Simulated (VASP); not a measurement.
Set up this calculation in VASP 6.6.1, as the native input.

- Task: single point
- Functional: PBE
- Potentials or basis: VASP PAW PBE potentials, release 64 (Mg, Sb)
- Cutoff: 520 eV
- k mesh: 3 × 2 × 3
- Occupations: fermi-dirac, width 0.05 eV
- Spin: no spin polarisation
- Dipole correction: no
- Further INCAR settings: ALGO = Normal; EDIFF = 1e-07; NBANDS = 27

The structure of Mg3Sb2 lies in POSCAR:

```
Mg3Sb2
1.0
    6.4801150000     -0.2458680000     -0.5531100000
    0.2861850000      6.7131810000      0.4994210000
    0.1779710000      0.5856530000      6.0236830000
Mg Sb
6 4
Direct
    0.6610198401      0.1587126032      0.4826137559
    0.7740090326      0.3866436053      0.8534978019
    0.2862773897      0.6906601695      0.9855370368
    0.3040001902      0.3819325851      0.6818719364
    0.1595224343      0.8566591044      0.4429446083
    0.9850738000      0.4114345077      0.2866540514
    0.5823294260      0.7190808690      0.4237836125
    0.5496360884      0.0465761624      0.0323172888
    0.1033936112      0.1354005399      0.0404161652
    0.8629457129      0.8487003453      0.7900850905
```

One way to write it, as run:

INCAR

```
PREC = Accurate
ENCUT = 520
EDIFF = 1E-7
ISMEAR = -1
SIGMA = 0.05
LREAL = False
LASPH = True
NELM = 100
ALGO = Normal
ISIF = 2
LWAVE = False
LCHARG = False
GGA = PE
NBANDS = 27
```

KPOINTS

```
Automatic mesh
0
Gamma
  3 2 3
```

Potentials or basis: VASP PAW PBE potentials, release 64 (Mg, Sb).

The run is started by

```bash
$ cat potpaw_PBE.64/Mg/POTCAR potpaw_PBE.64/Sb/POTCAR > POTCAR
$ mpirun -np 1 vasp_std > vasp.out
```

Results of the run:

```
Pressure               : 4.0 GPa
Largest force          : 1.398 eV/Å
Band gap on the k mesh : zero (band 16 reaches 4.80 eV, above the bottom of band 17 at 4.54 eV)
```

Caveat: the k points lie up to 0.47 Å⁻¹ apart; spin-orbit coupling is left out, which moves the levels of the heavy elements.

Run time: 40 s on 1 thread of Intel(R) Xeon(R) Platinum 8559C (Emerald Rapids) (shared host), peak memory 0.34 GiB.
